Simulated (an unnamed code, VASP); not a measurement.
Given: the input of a run of the unnamed code on AlAs.

Contents of input.yaml:

```yaml
crystal:
  lattice:
    - [0.0, 2.8859121326, 2.8859121326]
    - [2.8859121326, 0.0, 2.8859121326]
    - [2.8859121326, 2.8859121326, 0.0]
  atoms:
    - { symbol: As, position: [0.75, 0.75, 0.75] }
    - { symbol: Al, position: [0.0, 0.0, 0.0] }
hamiltonian:
  xc: rpbe
  pseudopotentials: { kind: paw }
kpoints:
  mp_grid: { grid: [8, 8, 8] }
scf:
  occupations: { method: fermi_dirac, width: 0.05 }
output:
  forces: true
  stress: true
  eigenvalues: true
```

Potentials or basis: unnamed-code PAW.

The run is started by

```console
$ dft run input.yaml --threads 2 --pin off --max-ram 5120MiB --backend cpu --events-out ev --progress --plain --runs-dir out
```

Task: Translate it to VASP 6.6.1. Potentials there: VASP PAW PBE potentials, release 64 (As, Al).

Result: As run (the cutoff follows the program's own potentials):

INCAR

```
SYSTEM = AlAs
ALGO     = Normal         ! electronic algorithm
EDIFF    = 1E-6           ! SCF threshold, eV
ENCUT    = 500            ! plane-wave cutoff, eV
GGA      = RP             ! functional
GGA_COMPAT= .FALSE.      
ISIF     = 2              ! what is computed and relaxed
ISMEAR   = -1             ! smearing method
LASPH    = .TRUE.         ! aspherical terms in the spheres
LCHARG   = .TRUE.         ! write CHGCAR
LELF     = .TRUE.         ! ELF
LREAL    = .FALSE.        ! projectors in reciprocal space
LVHAR    = .TRUE.       
LWAVE    = .FALSE.        ! write WAVECAR
NBANDS   = 11             ! bands
NELM     = 120            ! most SCF steps
PREC     = Accurate       ! precision mode
SIGMA    = 0.05           ! smearing width, eV
```

KPOINTS

```
k-points
0
G
  8 8 8
  0 0 0
```

POSCAR

```
AlAs
1.0
    0.0000000000      2.8859121326      2.8859121326
    2.8859121326      0.0000000000      2.8859121326
    2.8859121326      2.8859121326      0.0000000000
As Al
1 1
Direct
    0.7500000000      0.7500000000      0.7500000000
    0.0000000000      0.0000000000      0.0000000000
```

Potentials or basis: VASP PAW PBE potentials, release 64 (As, Al).

The run is started by

```bash
$ cat potpaw_PBE.64/As/POTCAR potpaw_PBE.64/Al/POTCAR > POTCAR
$ mpirun -np 1 vasp_std > vasp.out
```

Both were run:

|  | VASP | unnamed code | unnamed code less VASP |
| --- | --- | --- | --- |
| gap on the k mesh at the Fermi level (eV) | 1.62 | 1.62 | +0.007 |
| least direct gap on the mesh (eV) | 1.74 | 1.73 | -0.004 |
| pressure (GPa) | 0.0 | 0.0 | -0.05 |

VASP's potentials were made for PBE, not for RPBE. The functional is the same, so the differences come from potentials, cutoffs and numerics. VASP's potentials hold 8 valence electrons a cell and the unnamed code's 18, so a difference there can come from the potentials and not from the codes.

Time and hardware:

- unnamed code: 3.2 s of wall time on 2 threads of an Intel Xeon at 2.5 GHz (Skylake/Cascade Lake), started by `dft run input.yaml --threads 2 --pin off --max-ram 5120MiB --backend cpu --events-out ev --progress --plain --runs-dir out`.

Each run was timed once on a host shared with other jobs, which can slow it. A time includes anything else that the run computed. The unnamed code was a development build.
